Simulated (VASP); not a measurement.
# Ca3ZnC (Pm-3m) in VASP: single point with r2SCAN

Aim: the single point of Ca3ZnC with r2SCAN.

All numbers are computed with VASP 6.6.1; they aren't measurements. Logs are shortened: lines on timing, memory, paths and dates and some standing lists are left out, and cuts for length are marked.

**1. The cell of the first run**

It takes space group Pm-3m (No. 221, cubic). The conventional cell has a = 4.558 Å, b = 4.558 Å, c = 4.558 Å, α = 90.00°, β = 90.00°, γ = 90.00°. Within 3.0 Å of C (site symmetry m-3m) lie 6 Ca at 2.28 Å. Zn (site symmetry m-3m) has 12 Ca at 3.22 Å and 8 C at 3.95 Å within 4.2 Å. Ca (site symmetry 4/mmm) has 2 C at 2.28 Å within 3.0 Å.

**2. Single point, r2SCAN**

Contents of POSCAR:

```
Ca3ZnC
1.0
    4.5579620000      0.0000000000      0.0000000000
    0.0000000000      4.5579620000      0.0000000000
    0.0000000000      0.0000000000      4.5579620000
C Zn Ca
1 1 3
Direct
    0.5000000000      0.5000000000      0.5000000000
    0.0000000000      0.0000000000      0.0000000000
    0.0000000000      0.5000000000      0.5000000000
    0.5000000000      0.0000000000      0.5000000000
    0.5000000000      0.5000000000      0.0000000000
```

Contents of INCAR.step1:

```
SYSTEM = Ca3ZnC
PREC = Accurate
ENCUT = 660
ISMEAR = -1
SIGMA = 0.0151
LREAL = .FALSE.
LASPH = .TRUE.
NELM = 120
NBANDS = 31
GGA = PE
ALGO = Normal
EDIFF = 1E-5
LWAVE = .TRUE.
LCHARG = .FALSE.
GGA_COMPAT = .FALSE.
```

Contents of INCAR.step2:

```
SYSTEM = Ca3ZnC
PREC = Accurate
ENCUT = 660
EDIFF = 1E-6
ISMEAR = -1
SIGMA = 0.0151
LREAL = .FALSE.
LASPH = .TRUE.
NELM = 120
ALGO = Normal
ISIF = 2
LWAVE = .FALSE.
LCHARG = .FALSE.
METAGGA = R2SCAN
LMIXTAU = .TRUE.
NBANDS = 31
ISTART = 1
GGA_COMPAT = .FALSE.
```

Contents of KPOINTS:

```
regular mesh
0
G
  8 8 8
  0 0 0
```

Potentials or basis: VASP PAW PBE potentials, release 64 (C, Zn, Ca_sv).

Run with:

```
cat potpaw_PBE.64/C/POTCAR potpaw_PBE.64/Zn/POTCAR potpaw_PBE.64/Ca_sv/POTCAR > POTCAR
cp INCAR.step1 INCAR
mpirun -np 1 vasp_std > vasp.out
cp INCAR.step2 INCAR
mpirun -np 1 vasp_std > vasp.out
```

OUTCAR:

```text
SYSTEM = Ca3ZnC
   PREC = Accurate
   ENCUT = 660
   EDIFF = 1E-6
   ISMEAR = -1
   LREAL = .FALSE.
   LASPH = .TRUE.
   NELM = 120
   ISIF = 2
   METAGGA = R2SCAN
   ISTART = 1

 ion  position               nearest neighbor table
   1  0.500  0.500  0.500-   3 2.28   4 2.28   5 2.28   5 2.28   4 2.28   3 2.28
   2  0.000  0.000  0.000-
   3  0.000  0.500  0.500-   1 2.28   1 2.28
   4  0.500  0.000  0.500-   1 2.28   1 2.28
   5  0.500  0.500  0.000-   1 2.28   1 2.28

  LATTYP: Found a simple cubic cell.
 ALAT       =     4.5579620000

  Lattice vectors:

 A1 = (   4.5579620000,   0.0000000000,   0.0000000000)
 A2 = (   0.0000000000,   4.5579620000,   0.0000000000)
 A3 = (   0.0000000000,   0.0000000000,   4.5579620000)

Analysis of symmetry for initial positions (statically):
=====================================================================
 Subroutine PRICEL returns:
 Original cell was already a primitive cell.

 Routine SETGRP: Setting up the symmetry group for a
 simple cubic supercell.

 Subroutine GETGRP returns: Found 48 space group operations
 (whereof 48 operations were pure point group operations)
 out of a pool of 48 trial point group operations.

The static configuration has the point symmetry O_h .

Analysis of symmetry for dynamics (positions and initial velocities):
=====================================================================
 Subroutine PRICEL returns:
 Original cell was already a primitive cell.

 Routine SETGRP: Setting up the symmetry group for a
 simple cubic supercell.

 Subroutine GETGRP returns: Found 48 space group operations
 (whereof 48 operations were pure point group operations)
 out of a pool of 48 trial point group operations.

The dynamic configuration has the point symmetry O_h .

 Subroutine INISYM returns: Found 48 space group operations
 (whereof 48 operations are pure point group operations),
 and found     1 'primitive' translations

----------------------------------------------------------------------------------------

                                     Primitive cell

  volume of cell :      94.6917

  direct lattice vectors                    reciprocal lattice vectors
     4.557962000  0.000000000  0.000000000     0.219396300  0.000000000  0.000000000
[... 89 lines left out ...]
   LASPH  =      T    aspherical Exc in radial PAW
   ENCUT  =  660.0 eV  48.51 Ry    6.96 a.u.   9.55  9.55  9.55*2*pi/ulx,y,z
   NELM   =    120;   NELMIN=  2; NELMDL=  0     # of ELM steps
   EDIFF  = 0.1E-05   stopping-criterion for ELM
   LREAL  =      F    real-space projection
   EDIFFG = 0.1E-04   stopping-criterion for IOM
   NSW    =      0    number of steps for IOM
   IBRION =     -1    ionic relax: 0-MD 1-quasi-New 2-CG
   NFREE  =      0    steps in history (QN), initial steepest desc. (CG)
   ISIF   =      2    stress and relaxation
   ISYM   =      2    0-nonsym 1-usesym 2-fastsym
   POTIM  = 0.5000    time-step for ionic-motion
   TEBEG  =    0.0;   TEEND  =   0.0 temperature during run
   PSTRESS=    0.0 pullay stress
   NELECT =      46.0000    total number of electrons
   NUPDOWN=      -1.0000    fix difference up-down
   EMIN   =  10.00;   EMAX   =-10.00  energy-range for DOS
   EFERMI =   0.00;   METHOD = LEGACY
   ISMEAR =    -1;   SIGMA  =   0.02  broadening in eV -4-tet -1-fermi 0-gaus
   EFERMI_NEDOS =   21; number of points for ismear=-14 and -15
   IALGO  =     38    algorithm
   IMIX   =      4    mixing-type and parameters
     AMIX     =   0.40;   BMIX     =  1.00
     AMIX_MAG =   1.60;   BMIX_MAG =  1.00
  volume/ion in A,a.u.               =      18.94       127.80
  Fermi-wavevector in a.u.,A,eV,Ry     =   1.286935  2.431955 22.534005  1.656203
  Thomas-Fermi vector in A             =   2.418980
   LORBIT       =      0    0 simple, 1 ext, 2 COOP (PROOUT), +10 PAW based schemes
   METAGGA = R2SCAN    functional components
   LHFCALC =     F    Hartree Fock is set to
   AEXX    =    0.0000 exact exchange contribution
   IVDW    =     0    specifies the selected vdW correction
   LEPSILON=     F    determine dielectric tensor
   LRPA    =     F    only Hartree local field effects (RPA)
 non-spin polarized calculation
  energy-cutoff  :      660.00
  volume of cell :       94.69
 maximum number of plane-waves:      3743
 NGX is ok and might be reduce to    40

 number of electron      45.9999979 magnetization

 Free energy of the ion-electron system (eV)
  ---------------------------------------------------
  ext. energy  EPLUGINS =         0.00000000
  ---------------------------------------------------
  free energy    TOTEN  =       -37.43186848 eV

  energy without entropy =      -37.42876987  energy(sigma->0) =      -37.43031918

 E-fermi :   3.7930     XC(G=0): -10.6869

 val. band max:        3.7897767337   @ k =   0.5000   0.0000   0.0000
 cond. band min:       3.7943337332   @ k =   0.2500   0.1250   0.0000
 fundamental gap:      0.0045569995
 Fermi energy:         3.7929527782

 k-point     1 :       0.0000    0.0000    0.0000
  band No.  band energies     occupation
      1     -37.6222      2.00000
      2     -37.4449      2.00000
      3     -37.4449      2.00000
      4     -18.1627      2.00000
      5     -18.1627      2.00000
      6     -18.1627      2.00000
[... 805 lines left out ...]
     30       8.1252      0.00000
     31       8.9937      0.00000

 [... further k-points ...]

------------------------ aborting loop because EDIFF is reached ----------------------------------------

  FORCE on cell =-STRESS in cart. coord.  units (eV):
  Direction    XX          YY          ZZ          XY          YZ          ZX
  --------------------------------------------------------------------------------------
  -------------------------------------------------------------------------------------
  Total       13.0584951     13.0584951     13.0584951      0.0000000      0.0000000     -0.0000000
  in kB      220.9487827    220.9487827    220.9487827      0.0000000      0.0000000     -0.0000000
  external PRESSURE =     220.9487827 kB  Pullay stress =       0.0000000 kB

 VOLUME and BASIS-vectors are now :
 -----------------------------------------------------------------------------
  energy-cutoff  :      660.00
  volume of cell :       94.69
      direct lattice vectors                 reciprocal lattice vectors
     4.557962000  0.000000000  0.000000000     0.219396300  0.000000000  0.000000000
     0.000000000  4.557962000  0.000000000     0.000000000  0.219396300  0.000000000
     0.000000000  0.000000000  4.557962000     0.000000000  0.000000000  0.219396300

 POSITION                                       TOTAL-FORCE (eV/Angst)
 -----------------------------------------------------------------------------------
      2.27898      2.27898      2.27898         0.000000      0.000000      0.000000
      0.00000      0.00000      0.00000         0.000000      0.000000      0.000000
      0.00000      2.27898      2.27898         0.000000      0.000000      0.000000
      2.27898      0.00000      2.27898         0.000000      0.000000      0.000000
      2.27898      2.27898      0.00000         0.000000      0.000000      0.000000
 -----------------------------------------------------------------------------------
    total drift:                               -0.000000     -0.000000     -0.000000

  FREE ENERGIE OF THE ION-ELECTRON SYSTEM (eV)
  ---------------------------------------------------
  free  energy   TOTEN  =       -37.4318684819 eV

  energy  without entropy=      -37.4287698743  energy(sigma->0) =      -37.43031918
```

OUTCAR.step1:

```text
SYSTEM = Ca3ZnC
   PREC = Accurate
   ENCUT = 660
   ISMEAR = -1
   LREAL = .FALSE.
   LASPH = .TRUE.
[... 1048 lines left out ...]
      0.00000      2.27898      2.27898         0.000000      0.000000      0.000000
      2.27898      0.00000      2.27898         0.000000      0.000000      0.000000
      2.27898      2.27898      0.00000         0.000000      0.000000      0.000000
 -----------------------------------------------------------------------------------
    total drift:                               -0.000000     -0.000000     -0.000000

  FREE ENERGIE OF THE ION-ELECTRON SYSTEM (eV)
  ---------------------------------------------------
  free  energy   TOTEN  =       -13.5462266086 eV

  energy  without entropy=      -13.5431919871  energy(sigma->0) =      -13.54470930
```

Run time: 7 min. Hardware: 1 thread of Intel Xeon (Emerald Rapids), shared host; peak memory 0.36 GiB.

Results:

| Item | Value |
| --- | --- |
| Free energy | -37.4319 eV |
| Pressure | 22.1 GPa |
| Band gap on the k mesh | zero (bands 23 and 24 overlap by 1.35 eV) |

Caveat: the cell stands under pressure; the PAW data sets were made with another functional, which shifts forces and pressure a little.
